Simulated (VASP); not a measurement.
**Co: single point with LDA**

The system is Co.

```
Co
1.0
     2.42671    0.00000    0.00000
    -1.21335    2.10159    0.00000
     0.00000    0.00000    3.92001
Co
2
Direct
  0.33333 0.66667 0.25000
  0.66667 0.33333 0.75000
```

```yaml
Program: VASP 6.6.1
Task: single point
Functional: LDA
Potentials_or_basis: VASP PAW LDA potentials, release 64 (Co)
Cutoff: 520 eV
k_mesh: 9 × 9 × 6
Occupations: gaussian, width 0.1 eV
Spin: collinear spin, ferromagnetic start
Starting_moments: "[1.76, 1.76] μB"
```

| Item | Value |
| --- | --- |
| Pressure | -0.9 GPa |
| Net moment | 2.97 μB per cell |
| Site moments | Co +1.48 μB |
| Valence electrons inside the program's atomic spheres | Co 8.46 |

Stress tensor (GPa, compression positive):
```
-0.80  0.00  0.00
 0.00 -0.80  0.00
 0.00  0.00 -1.10
```

Levels at points of the mesh, in eV from the Fermi level:
Spin up:
| k point | band 7 | band 8 | band 9 | band 10 | band 11 | band 12 | band 13 | band 14 |
| --- | --- | --- | --- | --- | --- | --- | --- | --- |
| (0.00, 0.00, 0.00) | -2.14 | -1.74 | -1.74 | -0.46 | -0.46 | -0.06 | 7.27 | 22.69 |
| (0.00, 0.00, 0.50) | -2.59 | -2.59 | -0.82 | -0.82 | -0.82 | -0.82 | 16.09 | 16.09 |
Spin down:
```csv
k point,band 4,band 5,band 6,band 7,band 8,band 9,band 10,band 11
"(0.00, 0.00, 0.00)",-1.15,-1.15,-0.73,-0.73,-0.27,-0.27,0.11,1.10
"(0.00, 0.00, 0.50)",-1.73,-1.22,-1.22,-1.22,-1.22,0.72,0.72,0.72
```

Run time: 34 s on 1 thread of Oxide Virtual Turin-like Processor, with other jobs on the host, peak memory 0.1 GiB.
